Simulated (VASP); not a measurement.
Set up this calculation in VASP 6.6.1, as the native input.

```
Task                   : relaxation of cell and atoms
Functional             : r2SCAN
Potentials or basis    : VASP PAW PBE potentials, release 64 (Te)
Cutoff                 : 600 eV
k mesh                 : 10 × 10 × 10
Occupations            : fermi-dirac, width 0.1 eV
Spin                   : no spin polarisation
Dipole correction      : no
Further INCAR settings : ALGO = Normal; EDIFF = 1e-06; IBRION = 2; EDIFFG = -0.01; NSW = 80; ISIF = 3
```

Te:

```
CELL_PARAMETERS angstrom
3.14622 0.00000 0.00000
0.00000 3.14622 0.00000
0.00000 0.00000 3.14622
ATOMIC_POSITIONS crystal
Te 0.00000 0.00000 0.00000
```

This isn't the form of Te at room conditions, which is trigonal, of chains.

One way to write it, as run:

POSCAR

```
Te
1.0
    3.1462212359      0.0000000000      0.0000000000
    0.0000000000      3.1462212359      0.0000000000
    0.0000000000      0.0000000000      3.1462212359
Te
1
Direct
    0.0000000000      0.0000000000      0.0000000000
```

INCAR.step1

```
SYSTEM = Te
  PREC = Accurate
  ENCUT = 600
  ISMEAR = -1
  SIGMA = 0.1
  LREAL = .False.
  LASPH = .True.
  NELM = 80
  GGA = PE
  ALGO = Normal
  EDIFF = 1E-4
  LWAVE = .True.
  LCHARG = .False.
```

INCAR.step2

```
SYSTEM = Te
  PREC = Accurate
  ENCUT = 600
  EDIFF = 1E-6
  ISMEAR = -1
  SIGMA = 0.1
  LREAL = .False.
  LASPH = .True.
  NELM = 80
  ALGO = Normal
  ISIF = 3
  LWAVE = .False.
  LCHARG = .False.
  METAGGA = R2SCAN
  LMIXTAU = .True.
  IBRION = 2
  NSW = 80
  EDIFFG = -0.01
  ISTART = 1
```

KPOINTS

```
regular mesh
0
Gamma
  10 10 10
  0 0 0
```

Potentials or basis: VASP PAW PBE potentials, release 64 (Te).

The run is started by

```sh
$ cat potpaw_PBE.64/Te/POTCAR > POTCAR
$ cp INCAR.step1 INCAR
$ mpirun -np 1 vasp_std > vasp.out
$ cp INCAR.step2 INCAR
$ mpirun -np 1 vasp_std > vasp.out
```

It gave:

```
Relaxed volume                        : 32.41 Å³/atom
Relaxed cell                          : a = 3.188 Å, b = 3.188 Å, c = 3.188 Å, α = 90.00°, β = 90.00°, γ = 90.00°
Space group after relaxing (to 0.1 Å) : Pm-3m (No. 221)
Energy gained by relaxing             : 8.9 meV/atom
Ionic steps                           : 3
Pressure after relaxing               : 0.0 GPa
Band gap on the k mesh                : zero (bands 3 and 4 overlap by 5.96 eV)
```

Caveat: the PAW data sets were made with another functional, which shifts forces and pressure a little; spin-orbit coupling is left out, which moves the levels of the heavy elements.

Run time: 120 s on 1 thread of AMD EPYC 7R13 Processor (Zen 3), on a shared host, peak memory 0.15 GiB.
